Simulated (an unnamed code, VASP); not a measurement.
## Two plane-wave programs on CsTi

INCAR

```
SYSTEM = CsTi
ALGO     = Fast           ! electronic algorithm
EDIFF    = 1E-7           ! SCF threshold, eV
EDIFFG   = -0.01          ! ionic threshold
ENCUT    = 600            ! plane-wave cutoff, eV
GGA      = PE             ! functional
IBRION   = 2              ! ionic algorithm
ISIF     = 3              ! what is computed and relaxed
ISMEAR   = 0              ! smearing method
LASPH    = .TRUE.         ! aspherical terms in the spheres
LCHARG   = .FALSE.        ! write CHGCAR
LREAL    = .FALSE.        ! projectors in reciprocal space
LWAVE    = .FALSE.        ! write WAVECAR
NELM     = 60             ! most SCF steps
NSW      = 100            ! ionic steps
PREC     = Accurate       ! precision mode
SIGMA    = 0.1            ! smearing width, eV
```

File KPOINTS:

```
k-points
0
G
  14 14 14
  0 0 0
```

File POSCAR:

```
CsTi
1.0
    4.1685545266      0.0000000000      0.0000000000
    0.0000000000      4.1685545266      0.0000000000
    0.0000000000      0.0000000000      4.1685545266
Cs Ti
1 1
Direct
    0.0000000000      0.0000000000      0.0000000000
    0.5000000000      0.5000000000      0.5000000000
```

Input for the unnamed code:

```yaml
crystal:
  lattice:
    - [4.1685545266, 0.0, 0.0]
    - [0.0, 4.1685545266, 0.0]
    - [0.0, 0.0, 4.1685545266]
  atoms:
    - { symbol: Cs, position: [0.0, 0.0, 0.0] }
    - { symbol: Ti, position: [0.5, 0.5, 0.5] }
basis:
  ecutwfc: 420
kpoints:
  mp_grid: { grid: [14, 14, 14] }
hamiltonian:
  xc: pbe
scf:
  occupations: { method: gaussian, width: 0.1 }
output:
  forces: true
  stress: true
  eigenvalues: true
relax:
  adjacent_minimum: "off"
  f_tol: 0.01
  max_steps: 80
  cell: { stress_tol: 0.05 }
```

Alike in both runs: task relaxation of cell and atoms; functional PBE; k mesh 14 × 14 × 14; occupations gaussian, width 0.1 eV; no spin polarisation.

|  | VASP | unnamed code |
| --- | --- | --- |
| version | VASP 6.6.1 | unnamed code |
| potentials or method | VASP PAW PBE potentials, release 64 (Cs_sv, Ti_sv) | scalar-relativistic, plane waves, PAW |
| plane-wave cutoff (eV) | 600 | 420 |
| valence electrons in the cell | 21 | 21 |

The unnamed code gave:

| Item | Value |
| --- | --- |
| gap on the k mesh at the Fermi level, each at its own relaxed structure (eV) | none |
| relaxed volume (Å³/atom) | 36.22 |
| relaxed length of the cell vector where the two differ most in proportion (Å) | 4.169 |

Task: Which values does VASP return?

Result: gap on the k mesh at the Fermi level, each at its own relaxed structure (eV): none; relaxed volume (Å³/atom): 36.63; relaxed length of the cell vector where the two differ most in proportion (Å): 4.184.

A gap of «none» marks a metal or a gap that the smearing closes.

Spin-orbit coupling is off throughout.

How long it took:

|  | unnamed code | VASP |
| --- | --- | --- |
| wall time | 17 s | not given |
| run on | 1 thread | 1 core |
| processor | Arm Neoverse V2 | AMD EPYC 9R45 (Zen 5) |
| launch command | `dft run input.yaml --threads 1 --pin off --max-ram 2560MiB --backend cpu --events-out ev --progress --plain --runs-dir out` | `mpirun -np 1 vasp_std > vasp.out` |

Each run was timed once on a shared host, so it is rough. The unnamed code's time covers its whole relaxation, of 2 steps. The unnamed code was a development build. These times show the scale of the cost.
